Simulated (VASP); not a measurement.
# ErRu (Fm-3m) in VASP: a series of runs

ErRu is run at these levels: PBE; tasks: single point.

Program: VASP 6.6.1. These are calculated values, not measurements. Logs are shortened: lines on timing, memory, paths and dates and some standing lists are left out, and cuts for length are marked.

## 1. The cell of the first run

The structure is cubic, space group Fm-3m (No. 225). The conventional cell has a = 5.537 Å, b = 5.537 Å, c = 5.537 Å, α = 90.00°, β = 90.00°, γ = 90.00°. Er (site symmetry m-3m) has 6 Ru at 2.77 Å within 3.6 Å. Ru (site symmetry m-3m) has 6 Er at 2.77 Å within 3.6 Å.

The cell was generated, and may not be a known phase.

## 2. Single point, PBE, collinear spin, ferromagnetic start

Contents of INCAR:

```
SYSTEM = ErRu
PREC = Accurate
ENCUT = 600
EDIFF = 1E-6
ISMEAR = 0
SIGMA = 0.1
LREAL = .False.
LASPH = .True.
NELM = 200
ALGO = Normal
ISIF = 2
LWAVE = .False.
LCHARG = .False.
ISPIN = 2
MAGMOM = 0 1
LORBIT = 11
LMAXMIX = 6
GGA = PE
NBANDS = 29
GGA_COMPAT = .False.
```

Contents of KPOINTS:

```
regular mesh
0
Gamma
  6 6 6
  0 0 0
```

Contents of POSCAR:

```
ErRu
1.0
    0.0000000000      2.7683628677      2.7683628677
    2.7683628677      0.0000000000      2.7683628677
    2.7683628677      2.7683628677      0.0000000000
Er Ru
1 1
Direct
    0.0000000000      0.0000000000      0.0000000000
    0.5000000000      0.5000000000      0.5000000000
```

Potentials or basis: VASP PAW PBE potentials, release 64 (Er, Ru_pv).

Launch:

```bash
$ cat potpaw_PBE.64/Er/POTCAR potpaw_PBE.64/Ru_pv/POTCAR > POTCAR
$ mpirun -np 1 vasp_std > vasp.out
```

OUTCAR:

```text
SYSTEM = ErRu
   PREC = Accurate
   ENCUT = 600
   EDIFF = 1E-6
   ISMEAR = 0
   LREAL = .False.
   LASPH = .True.
   NELM = 200
   ISIF = 2
   ISPIN = 2
   LORBIT = 11
   GGA = PE

 ion  position               nearest neighbor table
   1  0.000  0.000  0.000-   2 2.77   2 2.77   2 2.77   2 2.77   2 2.77   2 2.77
   2  0.500  0.500  0.500-   1 2.77   1 2.77   1 2.77   1 2.77   1 2.77   1 2.77

  LATTYP: Found a face centered cubic cell.
 ALAT       =     5.5367257354

  Lattice vectors:

 A1 = (   0.0000000000,   2.7683628677,   2.7683628677)
 A2 = (   2.7683628677,   0.0000000000,   2.7683628677)
 A3 = (   2.7683628677,   2.7683628677,   0.0000000000)

Analysis of symmetry for initial positions (statically):
=====================================================================
 Subroutine PRICEL returns:
 Original cell was already a primitive cell.

 Routine SETGRP: Setting up the symmetry group for a
 face centered cubic supercell.

 Subroutine GETGRP returns: Found 48 space group operations
 (whereof 48 operations were pure point group operations)
 out of a pool of 48 trial point group operations.

The static configuration has the point symmetry O_h .

Analysis of symmetry for dynamics (positions and initial velocities):
=====================================================================
 Subroutine PRICEL returns:
 Original cell was already a primitive cell.

 Routine SETGRP: Setting up the symmetry group for a
 face centered cubic supercell.

 Subroutine GETGRP returns: Found 48 space group operations
 (whereof 48 operations were pure point group operations)
 out of a pool of 48 trial point group operations.

The dynamic configuration has the point symmetry O_h .

Analysis of structural, dynamic, and magnetic symmetry:
=====================================================================
 Subroutine PRICEL returns:
 Original cell was already a primitive cell.

 Routine SETGRP: Setting up the symmetry group for a
 face centered cubic supercell.

 Subroutine GETGRP returns: Found 48 space group operations
 (whereof 48 operations were pure point group operations)
 out of a pool of 48 trial point group operations.

The overall configuration has the point symmetry O_h .

 Subroutine INISYM returns: Found 48 space group operations
[... 105 lines left out ...]
   IALGO  =     38    algorithm
   IMIX   =      4    mixing-type and parameters
     AMIX     =   0.40;   BMIX     =  1.00
     AMIX_MAG =   1.60;   BMIX_MAG =  1.00
  volume/ion in A,a.u.               =      21.22       143.17
  Fermi-wavevector in a.u.,A,eV,Ry     =   1.549801  2.928700 32.679611  2.401884
  Thomas-Fermi vector in A             =   2.654556
   LORBIT       =     11    0 simple, 1 ext, 2 COOP (PROOUT), +10 PAW based schemes
   GGA     = PE    functional components
   LHFCALC =     F    Hartree Fock is set to
   AEXX    =    0.0000 exact exchange contribution
   IVDW    =     0    specifies the selected vdW correction
   LEPSILON=     F    determine dielectric tensor
   LRPA    =     F    only Hartree local field effects (RPA)
 spin polarized calculation
 Gauss-broadening in eV      SIGMA  =   0.10
  energy-cutoff  :      600.00
  volume of cell :       42.43
 maximum number of plane-waves:      1430
   NGX = 15   NGY = 15   NGZ = 15

 number of electron      36.0000008 magnetization       3.3625258

 Free energy of the ion-electron system (eV)
  ---------------------------------------------------
  ext. energy  EPLUGINS =         0.00000000
  ---------------------------------------------------
  free energy    TOTEN  =       -13.31401586 eV

  energy without entropy =      -13.26794342  energy(sigma->0) =      -13.29097964

 E-fermi :   4.9294     XC(G=0): -11.6448

 val. band max:        4.9244401711   @ k =  -0.1667   0.1667   0.0000
 cond. band min:       4.9319020835   @ k =  -0.3333   0.3333   0.1667
 fundamental gap:      0.0074619124
 Fermi energy:         4.9293805238

 spin component 1

 k-point     1 :       0.0000    0.0000    0.0000
  band No.  band energies     occupation
      1     -43.9999      1.00000
      2     -36.7545      1.00000
      3     -36.7545      1.00000
      4     -36.7545      1.00000
      5     -17.8776      1.00000
      6     -17.8776      1.00000
[... 501 lines left out ...]
     28      16.2068      0.00000
     29      17.4282      0.00000
 Fermi energy:         4.9293805238

 spin component 2

 k-point     1 :       0.0000    0.0000    0.0000
  band No.  band energies     occupation
      1     -42.8367      1.00000
      2     -36.2501      1.00000
      3     -36.2501      1.00000
      4     -36.2501      1.00000
      5     -17.0751      1.00000
      6     -17.0750      1.00000
[... 501 lines left out ...]
     28      16.5517      0.00000
     29      18.2460      0.00000

------------------------ aborting loop because EDIFF is reached ----------------------------------------

  FORCE on cell =-STRESS in cart. coord.  units (eV):
  Direction    XX          YY          ZZ          XY          YZ          ZX
  --------------------------------------------------------------------------------------
  -------------------------------------------------------------------------------------
  Total        0.4604732      0.4604732      0.4604732      0.0000000      0.0000000     -0.0000000
  in kB       17.3866500     17.3866500     17.3866500      0.0000000      0.0000000     -0.0000000
  external PRESSURE =      17.3866500 kB  Pullay stress =       0.0000000 kB

 VOLUME and BASIS-vectors are now :
 -----------------------------------------------------------------------------
  energy-cutoff  :      600.00
  volume of cell :       42.43
      direct lattice vectors                 reciprocal lattice vectors
     0.000000000  2.768362868  2.768362868    -0.180612161  0.180612161  0.180612161
     2.768362868  0.000000000  2.768362868     0.180612161 -0.180612161  0.180612161
     2.768362868  2.768362868  0.000000000     0.180612161  0.180612161 -0.180612161

 POSITION                                       TOTAL-FORCE (eV/Angst)
 -----------------------------------------------------------------------------------
      0.00000      0.00000      0.00000         0.000000      0.000000      0.000000
      2.76836      2.76836      2.76836         0.000000      0.000000      0.000000
 -----------------------------------------------------------------------------------
    total drift:                                0.000000     -0.000000     -0.000000

  FREE ENERGIE OF THE ION-ELECTRON SYSTEM (eV)
  ---------------------------------------------------
  free  energy   TOTEN  =       -13.3140158621 eV

  energy  without entropy=      -13.2679434207  energy(sigma->0) =      -13.29097964

 total charge

# of ion       s       p       d       f       tot
--------------------------------------------------
    1        2.136   5.775   0.600  11.195  19.706
    2        0.368   6.051   6.332   0.000  12.751
--------------------------------------------------
tot          2.504  11.826   6.931  11.195  32.457

 magnetization (x)

# of ion       s       p       d       f       tot
--------------------------------------------------
    1        0.004  -0.022   0.019   2.647   2.648
    2       -0.009   0.006   0.678   0.000   0.675
--------------------------------------------------
tot         -0.005  -0.016   0.698   2.647   3.323
```

stdout:

```text
POSCAR found type information on POSCAR ErRu
 POSCAR found :  2 types and       2 ions
 scaLAPACK will be used
 LDA part: xc-table for (Slater+PW92), standard interpolation
 POSCAR, INCAR and KPOINTS ok, starting setup
 FFT: planning ... GRIDC
 FFT: planning ... GRID_SOFT
 FFT: planning ... GRID
 WAVECAR not read
 entering main loop
```

Wall time 4.4 min (1 thread of Intel Xeon 8481C, shared host); peak memory 0.24 GiB.

Results:

```
Free energy                                           : -13.3140 eV
Pressure                                              : 1.7 GPa
Net moment                                            : 3.36 μB per cell
Site moments                                          : Er +2.65; Ru +0.68 μB
Valence electrons inside the program's atomic spheres : Er 19.71; Ru 12.75
```

Caveat: the magnetic or orbital state may not be the lowest; spin-orbit coupling is left out, which moves the levels of the heavy elements; semilocal functionals describe open f shells poorly, which spoils levels, moments and volumes. The state reached can hang on the start; a lower one may exist.

## 3. Single point, PBE

Changes to INCAR since step 2:

```diff
@@ -13,8 +13,5 @@
 LCHARG = .False.
-ISPIN = 2
-MAGMOM = 0 1
-LORBIT = 11
+GGA = PE
+NBANDS = 25
+GGA_COMPAT = .False.
 LMAXMIX = 6
-GGA = PE
-NBANDS = 29
-GGA_COMPAT = .False.
```

Contents of KPOINTS:

```
Automatic mesh
0
Gamma
  6 6 6
  0 0 0
```

POSCAR is that of step 2.

Potentials or basis: VASP PAW PBE potentials, release 64 (Er, Ru_pv).

Launch:

```bash
$ cat potpaw_PBE.64/Er/POTCAR potpaw_PBE.64/Ru_pv/POTCAR > POTCAR
$ mpirun -np 1 vasp_std > vasp.out
```

Run time: 40 s. Hardware: 1 thread of Intel Xeon (Emerald Rapids), shared host; peak memory 0.2 GiB.

The run converged. Its results:

```yaml
Free_energy: -12.1463 eV
Pressure: -0.7 GPa
Band_gap_on_the_k_mesh: zero (bands 18 and 19 overlap by 0.27 eV)
```

Levels at points of the mesh, in eV from the Fermi level:
```
           k point  band 14  band 15  band 16  band 17  band 18  band 19  band 20  band 21  band 22  band 23
(0.00, 0.00, 0.00)    -0.32    -0.32    -0.32    -0.24    -0.16    -0.16    -0.16     6.27     6.27     6.27
(0.50, 0.00, 0.00)    -0.41    -0.15    -0.11     0.11     0.11     0.43     0.43     1.87     2.65     2.65
(0.50, 0.50, 0.00)    -0.27    -0.24    -0.24    -0.24    -0.16    -0.16    -0.12     1.59     5.39     6.54
```

Caveat: spin-orbit coupling is left out, which moves the levels of the heavy elements; semilocal functionals describe open f shells poorly, which spoils levels, moments and volumes.

The gap in the log of VASP goes by the Fermi energy; the results here count the filled bands.